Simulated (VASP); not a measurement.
# Cu19Si in VASP: single point with LDA

Aim: the single point of Cu19Si with LDA.

Program: VASP 6.6.1. These are calculated values, not measurements. Logs are shortened: lines on timing, memory, paths and dates and some standing lists are left out, and cuts for length are marked.

## Step 1: The cell of the first run

The cell holds a slab with vacuum, 20 atoms: a = 4.975 Å, b = 4.975 Å, c = 20.124 Å, α = 90.00°, β = 90.00°, γ = 120.00°.

## Step 2: Single point, LDA

File INCAR:

```
SYSTEM = Cu19Si
  PREC = Accurate
  ENCUT = 520
  EDIFF = 1E-6
  ISMEAR = 1
  SIGMA = 0.1
  LREAL = .FALSE.
  LASPH = .TRUE.
  NELM = 120
  ALGO = Normal
  ISIF = 2
  LWAVE = .FALSE.
  LCHARG = .FALSE.
  LDIPOL = .TRUE.
  IDIPOL = 3
  DIPOL = 0.5 0.5 0.500
  NBANDS = 122
  GGA_COMPAT = .FALSE.
  NELMDL = -8
```

File KPOINTS:

```
Automatic mesh
0
G
  6 6 1
  0 0 0
```

File POSCAR:

```
Cu19Si
1.0
    4.9751123813      0.0000000000      0.0000000000
   -2.4875561906      4.3085737089      0.0000000000
    0.0000000000      0.0000000000     20.1243621033
Cu Si
19 1
Direct
    0.0000000000      0.0000000000      0.2989922726
    1.0002139447      0.5001069723      0.2981169327
    0.4998930277      0.9997860553      0.2981169327
    0.4998930277      0.5001069723      0.2981169327
    0.3343658623      0.1671829311      0.3992359994
    0.3333333333      0.6666666667      0.3971429451
    0.8328170689      0.1671829311      0.3992359994
    0.8328170689      0.6656341377      0.3992359994
    0.6666666939      0.8333333469      0.4999991002
    0.1666666531      0.3333333061      0.4999991002
    0.1666666531      0.8333333469      0.4999991002
    0.9989678461      0.4994839230      0.6007620742
    1.0000000000      1.0000000000      0.6028549900
    0.5005160770      0.4994839230      0.6007620742
    0.5005160770      1.0010321539      0.6007620742
    0.3333333333      0.6666666667      0.7010058706
    0.3331189714      0.1665594857      0.7018810398
    0.8334405143      0.6668810286      0.7018810398
    0.8334405143      0.1665594857      0.7018810398
    0.6666666667      0.3333333333      0.4999988962
```

Potentials or basis: VASP PAW LDA potentials, release 64 (Cu, Si).

The run is started by

```console
> cat potpaw_LDA.64/Cu/POTCAR potpaw_LDA.64/Si/POTCAR > POTCAR
> mpirun -np 1 vasp_std > vasp.out
```

OUTCAR:

```text
SYSTEM = Cu19Si
   PREC = Accurate
   ENCUT = 520
   EDIFF = 1E-6
   ISMEAR = 1
   LREAL = .FALSE.
   LASPH = .TRUE.
   NELM = 120
   ISIF = 2
   NELMDL = -8

 ion  position               nearest neighbor table
   1  0.000  0.000  0.299-   7 2.48   8 2.48   5 2.48   2 2.49   3 2.49   4 2.49   4 2.49   2 2.49
                             3 2.49
   2  0.000  0.500  0.298-   6 2.46   4 2.49   3 2.49   1 2.49   1 2.49   4 2.49   3 2.49   8 2.49
                             7 2.49
   3  0.500  1.000  0.298-   6 2.46   4 2.49   2 2.49   1 2.49   1 2.49   4 2.49   2 2.49   5 2.49
                             7 2.49
   4  0.500  0.500  0.298-   6 2.46   3 2.49   2 2.49   1 2.49   1 2.49   3 2.49   2 2.49   5 2.49
                             8 2.49
   5  0.334  0.167  0.399-   1 2.48   7 2.48   8 2.48  20 2.48  10 2.49  11 2.49   6 2.49   6 2.49
                             3 2.49   4 2.49   7 2.50   8 2.50
   6  0.333  0.667  0.397-   3 2.46   2 2.46   4 2.46   5 2.49   8 2.49   7 2.49   7 2.49   5 2.49
                             8 2.49  11 2.52  10 2.52   9 2.52
   7  0.833  0.167  0.399-   1 2.48   8 2.48   5 2.48  20 2.48   9 2.49  10 2.49   6 2.49   6 2.49
                             2 2.49   3 2.49   8 2.50   5 2.50
   8  0.833  0.666  0.399-   1 2.48   7 2.48   5 2.48  20 2.48   9 2.49  11 2.49   6 2.49   6 2.49
                             2 2.49   4 2.49   7 2.50   5 2.50
   9  0.667  0.833  0.500-  15 2.49  14 2.49   8 2.49   7 2.49  11 2.49  10 2.49  20 2.49  20 2.49
[... 9 lines left out ...]
  14  0.501  0.499  0.601-  16 2.48  15 2.48  12 2.48  20 2.48   9 2.49  10 2.49  13 2.49  13 2.49
                            17 2.49  18 2.49  15 2.50  12 2.50
  15  0.501  0.001  0.601-  16 2.48  14 2.48  12 2.48  20 2.48   9 2.49  11 2.49  13 2.49  13 2.49
                            19 2.49  17 2.49  14 2.50  12 2.50
  16  0.333  0.667  0.701-  15 2.48  12 2.48  14 2.48  17 2.49  18 2.49  19 2.49  19 2.49  17 2.49
                            18 2.49
  17  0.333  0.167  0.702-  13 2.46  19 2.49  18 2.49  16 2.49  16 2.49  19 2.49  18 2.49  14 2.49
                            15 2.49
  18  0.833  0.667  0.702-  13 2.46  19 2.49  17 2.49  16 2.49  16 2.49  19 2.49  17 2.49  14 2.49
                            12 2.49
  19  0.833  0.167  0.702-  13 2.46  18 2.49  17 2.49  16 2.49  16 2.49  18 2.49  17 2.49  12 2.49
                            15 2.49
  20  0.667  0.333  0.500-   7 2.48   8 2.48   5 2.48  14 2.48  15 2.48  12 2.48   9 2.49   9 2.49
                            10 2.49  10 2.49  11 2.49  11 2.49

  LATTYP: Found a hexagonal cell.
 ALAT       =     4.9751123813
 C/A-ratio  =     4.0450065367

  Lattice vectors:

 A1 = (   4.9751123813,   0.0000000000,   0.0000000000)
 A2 = (  -2.4875561906,   4.3085737089,   0.0000000000)
 A3 = (   0.0000000000,   0.0000000000,  20.1243621033)

Analysis of symmetry for initial positions (statically):
=====================================================================
 Subroutine PRICEL returns:
 Original cell was already a primitive cell.

 Routine SETGRP: Setting up the symmetry group for a
 hexagonal supercell.

 Subroutine GETGRP returns: Found 12 space group operations
 (whereof  6 operations were pure point group operations)
 out of a pool of 24 trial point group operations.

The static configuration has the point symmetry C_3v.
 The point group associated with its full space group is D_3d.

Analysis of symmetry for dynamics (positions and initial velocities):
=====================================================================
 Subroutine PRICEL returns:
 Original cell was already a primitive cell.

 Routine SETGRP: Setting up the symmetry group for a
 hexagonal supercell.

 Subroutine GETGRP returns: Found 12 space group operations
 (whereof  6 operations were pure point group operations)
 out of a pool of 24 trial point group operations.

The dynamic configuration has the point symmetry C_3v.
 The point group associated with its full space group is D_3d.

 Subroutine INISYM returns: Found 12 space group operations
 (whereof  6 operations are pure point group operations),
 and found     1 'primitive' translations

----------------------------------------------------------------------------------------

                                     Primitive cell

  volume of cell :     431.3785

  direct lattice vectors                    reciprocal lattice vectors
     4.975112381  0.000000000  0.000000000     0.201000485  0.116047684  0.000000000
    -2.487556191  4.308573709  0.000000000     0.000000000  0.232095368  0.000000000
     0.000000000  0.000000000 20.124362103     0.000000000  0.000000000  0.049691016

[... 61 lines left out ...]
     0.000000000  0.000000000  0.049691016     0.000000000  0.000000000  1.000000000

  Length of vectors
     0.038682561  0.038682561  0.049691016

  Shift w.r.t. Gamma in fractional coordinates (k-lattice)
     0.000000000  0.000000000  0.000000000

 Subroutine IBZKPT returns following result:
 ===========================================

 Found      7 irreducible k-points:

 Following reciprocal coordinates:
            Coordinates               Weight
  0.000000  0.000000  0.000000      1.000000
  0.166667  0.000000  0.000000      6.000000
  0.333333  0.000000  0.000000      6.000000
  0.500000 -0.000000  0.000000      3.000000
  0.166667  0.166667  0.000000      6.000000
  0.333333  0.166667  0.000000     12.000000
  0.333333  0.333333  0.000000      2.000000
   k-points           NKPTS =      7   k-points in BZ     NKDIM =      7   number of bands    NBANDS=    122
   number of dos      NEDOS =    301   number of ions     NIONS =     20
   total plane-waves  NPLWV = 240000
   dimension x,y,z NGX =    40 NGY =   40 NGZ =  150
   dimension x,y,z NGXF=    80 NGYF=   80 NGZF=  300
   ions per type =              19   1
   NGX,Y,Z   is equivalent  to a cutoff of  13.37, 13.37, 12.39 a.u.
   NGXF,Y,Z  is equivalent  to a cutoff of  26.73, 26.73, 24.78 a.u.
 SYSTEM =  Cu19Si
   PREC   = accura    normal or accurate (medium, high low for compatibility)
   ISTART =      0    job   : 0-new  1-cont  2-samecut
   ICHARG =      2    charge: 1-file 2-atom 10-const
   ISPIN  =      1    spin polarized calculation?
   LNONCOLLINEAR =      F non collinear calculations
   LSORBIT =      F    spin-orbit coupling
   LASPH  =      T    aspherical Exc in radial PAW
   ENCUT  =  520.0 eV  38.22 Ry    6.18 a.u.   9.25  9.25 37.42*2*pi/ulx,y,z
   NELM   =    120;   NELMIN=  2; NELMDL= -8     # of ELM steps
   EDIFF  = 0.1E-05   stopping-criterion for ELM
   LREAL  =      F    real-space projection
   EDIFFG = 0.1E-04   stopping-criterion for IOM
   NSW    =      0    number of steps for IOM
   IBRION =     -1    ionic relax: 0-MD 1-quasi-New 2-CG
   NFREE  =      0    steps in history (QN), initial steepest desc. (CG)
   ISIF   =      2    stress and relaxation
   ISYM   =      2    0-nonsym 1-usesym 2-fastsym
   POTIM  = 0.5000    time-step for ionic-motion
   TEBEG  =    0.0;   TEEND  =   0.0 temperature during run
   PSTRESS=    0.0 pullay stress
   NELECT =     213.0000    total number of electrons
   NUPDOWN=      -1.0000    fix difference up-down
   EMIN   =  10.00;   EMAX   =-10.00  energy-range for DOS
   EFERMI =   0.00;   METHOD = LEGACY
   ISMEAR =     1;   SIGMA  =   0.10  broadening in eV -4-tet -1-fermi 0-gaus
   EFERMI_NEDOS =   21; number of points for ismear=-14 and -15
   IALGO  =     38    algorithm
   IMIX   =      4    mixing-type and parameters
     AMIX     =   0.40;   BMIX     =  1.00
     AMIX_MAG =   1.60;   BMIX_MAG =  1.00
  volume/ion in A,a.u.               =      21.57       145.55
  Fermi-wavevector in a.u.,A,eV,Ry     =   1.293943  2.445198 22.780082  1.674289
  Thomas-Fermi vector in A             =   2.425557
   LORBIT       =      0    0 simple, 1 ext, 2 COOP (PROOUT), +10 PAW based schemes
   GGA     = CA    functional components
   LHFCALC =     F    Hartree Fock is set to
   AEXX    =    0.0000 exact exchange contribution
   IVDW    =     0    specifies the selected vdW correction
   LEPSILON=     F    determine dielectric tensor
   LRPA    =     F    only Hartree local field effects (RPA)
 non-spin polarized calculation
 Methfessel and Paxton  Order N= 1 SIGMA  =   0.10
  energy-cutoff  :      520.00
  volume of cell :      431.38
 maximum number of plane-waves:     11667
 NGX is ok and might be reduce to    40
   NGX = 19   NGY = 19   NGZ = 75

 number of electron     213.0000006 magnetization

 dipolmoment           0.000000      0.000000      0.001570 electrons x Angstroem

 Free energy of the ion-electron system (eV)
  ---------------------------------------------------
  ext. energy  EPLUGINS =         0.00000000
  ---------------------------------------------------
  free energy    TOTEN  =       -91.10034818 eV

  energy without entropy =      -91.08490766  energy(sigma->0) =      -91.09520134

 E-fermi :   1.8927     XC(G=0):  -7.8020

 val. band max:        1.8814440817   @ k =   0.3333   0.0000   0.0000
 cond. band min:       1.9077662840   @ k =   0.5000  -0.0000   0.0000
 fundamental gap:      0.0263222023
 Fermi energy:         1.8927253639

 k-point     1 :       0.0000    0.0000    0.0000
  band No.  band energies     occupation
      1      -9.4470      2.00000
      2      -7.1124      2.00000
      3      -6.2529      2.00000
      4      -4.5178      2.00000
      5      -4.4682      2.00000
      6      -3.8176      2.00000
[... 836 lines left out ...]
    117       5.7539      0.00000
    118       6.4236      0.00000
 [bands above 118 left out]

------------------------ aborting loop because EDIFF is reached ----------------------------------------

 vacuum level on the upper side and lower side of the slab       (xc-potential included)        -0.223        -0.236

  FORCE on cell =-STRESS in cart. coord.  units (eV):
  Direction    XX          YY          ZZ          XY          YZ          ZX
  --------------------------------------------------------------------------------------
  -------------------------------------------------------------------------------------
  Total       -5.3308575     -5.3308575      0.8075926     -0.0000000      0.0000000     -0.0000000
  in kB      -19.7992668    -19.7992668      2.9994690     -0.0000000      0.0000000     -0.0000000
  external PRESSURE =     -12.1996882 kB  Pullay stress =       0.0000000 kB

 VOLUME and BASIS-vectors are now :
 -----------------------------------------------------------------------------
  energy-cutoff  :      520.00
  volume of cell :      431.38
      direct lattice vectors                 reciprocal lattice vectors
     4.975112381  0.000000000  0.000000000     0.201000485  0.116047684  0.000000000
    -2.487556191  4.308573709  0.000000000     0.000000000  0.232095368  0.000000000
     0.000000000  0.000000000 20.124362103     0.000000000  0.000000000  0.049691016

 POSITION                                       TOTAL-FORCE (eV/Angst)
 -----------------------------------------------------------------------------------
      0.00000      0.00000      6.01703         0.000000     -0.000000     -0.022031
     -1.24298      2.15475      5.99941        -0.006059     -0.003498     -0.033444
      0.00000      4.30765      5.99941         0.000000      0.006996     -0.033444
      1.24298      2.15475      5.99941         0.006059     -0.003498     -0.033444
      1.24763      0.72032      8.03437         0.002284      0.001319      0.003870
     -0.00000      2.87238      7.99225         0.000000     -0.000000      0.000182
[... 12 lines left out ...]
      3.73213      0.71763     14.12491        -0.006059      0.003498      0.033444
      2.48756      1.43619     10.06216         0.000000     -0.000000     -0.000000
 -----------------------------------------------------------------------------------
    total drift:                                0.000002     -0.000000      0.316009

  FREE ENERGIE OF THE ION-ELECTRON SYSTEM (eV)
  ---------------------------------------------------
  free  energy   TOTEN  =       -91.1003481830 eV

  energy  without entropy=      -91.0849076595  energy(sigma->0) =      -91.09520134

 vacuum level on the upper side and lower side of the slab         6.988         6.974
```

It took 29 min on 1 thread of Oxide Virtual Turin-like, shared host; peak memory 0.51 GiB.

Results:

| Quantity | Value |
| --- | --- |
| Free energy | -91.1003 eV |
| Largest force | 0.034 eV/Å |
| Band gap on the k mesh | zero (an odd number of electrons rules out a gap without spin polarisation) |

Forces on the atoms (eV/Å):
```
Cu   0.000  0.000 -0.022
Cu  -0.006 -0.003 -0.033
Cu   0.000  0.007 -0.033
Cu   0.006 -0.003 -0.033
Cu   0.002  0.001  0.004
Cu   0.000  0.000  0.000
Cu  -0.002  0.001  0.004
Cu   0.000 -0.003  0.004
Cu   0.000  0.000  0.000
Cu   0.000  0.000  0.000
Cu   0.000  0.000  0.000
Cu  -0.002 -0.001 -0.004
Cu   0.000  0.000  0.000
Cu   0.002 -0.001 -0.004
Cu   0.000  0.003 -0.004
Cu   0.000  0.000  0.022
Cu   0.006  0.003  0.033
Cu   0.000 -0.007  0.033
Cu  -0.006  0.003  0.033
Si   0.000  0.000  0.000
```

The gap in the log of VASP goes by the Fermi energy; the results here count the filled bands.